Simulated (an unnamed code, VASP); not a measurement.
## Mn in VASP and in the unnamed code

INCAR

```
SYSTEM = Mn
  PREC = Accurate
  ENCUT = 520
  EDIFF = 1E-7
  ISMEAR = -1
  SIGMA = 0.05
  LREAL = .False.
  LASPH = .True.
  NELM = 150
  ALGO = Normal
  ISIF = 2
  LWAVE = .False.
  LCHARG = .False.
  ISPIN = 2
  MAGMOM = 1.516 -1.516
  LORBIT = 11
  LMAXMIX = 4
  GGA = PS
  NBANDS = 24
```

File KPOINTS:

```
Automatic mesh
0
Gamma
  12 12 12
  0 0 0
```

Contents of POSCAR:

```
Mn
1.0
    0.0000000000      2.4876414994      2.4876414994
    2.4876414994      0.0000000000      2.4876414994
    2.4876414994      2.4876414994      0.0000000000
Mn
2
Direct
    0.1250000000      0.1250000000      0.1250000000
    0.8750000000      0.8750000000      0.8750000000
```

Input for the unnamed code:

```yaml
crystal:
  lattice:
    - [0.0, 2.4876414994, 2.4876414994]
    - [2.4876414994, 0.0, 2.4876414994]
    - [2.4876414994, 2.4876414994, 0.0]
  atoms:
    - { symbol: Mn, position: [0.125, 0.125, 0.125], spin: 1.516 }
    - { symbol: Mn, position: [0.875, 0.875, 0.875], spin: -1.516 }
hamiltonian:
  xc: pbesol
  pseudopotentials:
    kind: paw
    paw:
      Mn: "pseudopotentials/Mn.paw"
basis:
  ecutwfc: 420
  fft_grid_basis: typed
kpoints:
  mp_grid: { grid: [12, 12, 12], shift: [0, 0, 0] }
magnetization:
  spin_polarized: true
scf:
  occupations: { method: fermi_dirac, width: 0.05 }
  lower_state_search: "off"
output:
  stress: true
```

Alike in both runs: task single point; functional PBEsol; k mesh 12 × 12 × 12; occupations fermi-dirac, width 0.05 eV; collinear spin.

|  | VASP | unnamed code |
| --- | --- | --- |
| version | VASP 6.6.1 | unnamed code |
| potentials or method | VASP PAW PBE potentials, release 64 (Mn_pv) | plane waves (420 eV) with PAW, scalar-relativistic |
| plane-wave cutoff (eV) | 520 | 420 |
| valence electrons in the cell | 26 | 30 |

The unnamed code gave:

```
pressure (GPa)                                                : 0.0
net moment per atom (μB)                                      : 0.00
size of the moment on the site where the two differ most (μB) : 1.52
```

What did VASP give for the same quantities?

Pressure (GPa): 0.6; net moment per atom (μB): 0.00; size of the moment on the site where the two differ most (μB): 1.67.

VASP's potentials were made for PBE, not for PBEsol, and the unnamed code warns of the same on its side. Site moments also hang on the region over which each program counts them. VASP's potentials hold 26 valence electrons a cell and the unnamed code's 30, so a difference there can come from the potentials and not from the codes.
